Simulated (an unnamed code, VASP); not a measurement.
Given: the input of a run of the unnamed code on CaS.

The input input.yaml:

```yaml
crystal:
  lattice:
    - [0.0, 2.7849633071, 2.7849633071]
    - [2.7849633071, 0.0, 2.7849633071]
    - [2.7849633071, 2.7849633071, 0.0]
  atoms:
    - { symbol: Ca, position: [0.0, 0.0, 0.0] }
    - { symbol: S, position: [0.5, 0.5, 0.5] }
hamiltonian:
  xc: lda
  pseudopotentials: { kind: paw }
kpoints:
  mp_grid: { grid: [8, 8, 8] }
scf:
  occupations: { method: fermi_dirac, width: 0.05 }
output:
  forces: true
  stress: true
  eigenvalues: true
```

Potentials or basis: unnamed-code PAW.

Run with:

```bash
$ dft run input.yaml --threads 1 --pin off --max-ram 3584MiB --backend cpu --events-out ev --progress --plain --runs-dir out
```

**Question.** Set up the same calculation for VASP 6.6.1. Potentials there: VASP PAW LDA potentials, release 64 (Ca_sv, S).

**Answer.** As run (the cutoff follows the program's own potentials):

INCAR

```
PREC = Accurate
ENCUT = 500
EDIFF = 1E-6
ISMEAR = -1
SIGMA = 0.05
LREAL = F
LASPH = T
NELM = 120
ALGO = Normal
ISIF = 2
LWAVE = F
LCHARG = F
NBANDS = 15
GGA_COMPAT = F
```

KPOINTS

```
Automatic mesh
0
Gamma
  8 8 8
```

Contents of POSCAR:

```
CaS
1.0
    0.0000000000      2.7849633071      2.7849633071
    2.7849633071      0.0000000000      2.7849633071
    2.7849633071      2.7849633071      0.0000000000
Ca S
1 1
Direct
    0.0000000000      0.0000000000      0.0000000000
    0.5000000000      0.5000000000      0.5000000000
```

Potentials or basis: VASP PAW LDA potentials, release 64 (Ca_sv, S).

Run with:

```console
$ cat potpaw_LDA.64/Ca_sv/POTCAR potpaw_LDA.64/S/POTCAR > POTCAR
$ mpirun -np 1 vasp_std > vasp.out
```

Both were run:

|  | VASP | unnamed code | unnamed code less VASP |
| --- | --- | --- | --- |
| gap on the k mesh at the Fermi level (eV) | 1.97 | 1.98 | +0.012 |
| least direct gap on the mesh (eV) | 2.84 | 2.85 | +0.012 |
| pressure (GPa) | 0.0 | -0.2 | -0.25 |

LDA's correlation is that of Perdew and Zunger in VASP and of Perdew and Wang (1992) in the unnamed code.

How long it took:

- unnamed code: 1.1 s of wall time on 1 thread of an Intel Xeon at 2.3 GHz, started by `dft run input.yaml --threads 1 --pin off --max-ram 3584MiB --backend cpu --events-out ev --progress --plain --runs-dir out`.

Each run was timed once on a host shared with other jobs, which can slow it. A run may also have computed things that aren't shown. The unnamed code was a development build.
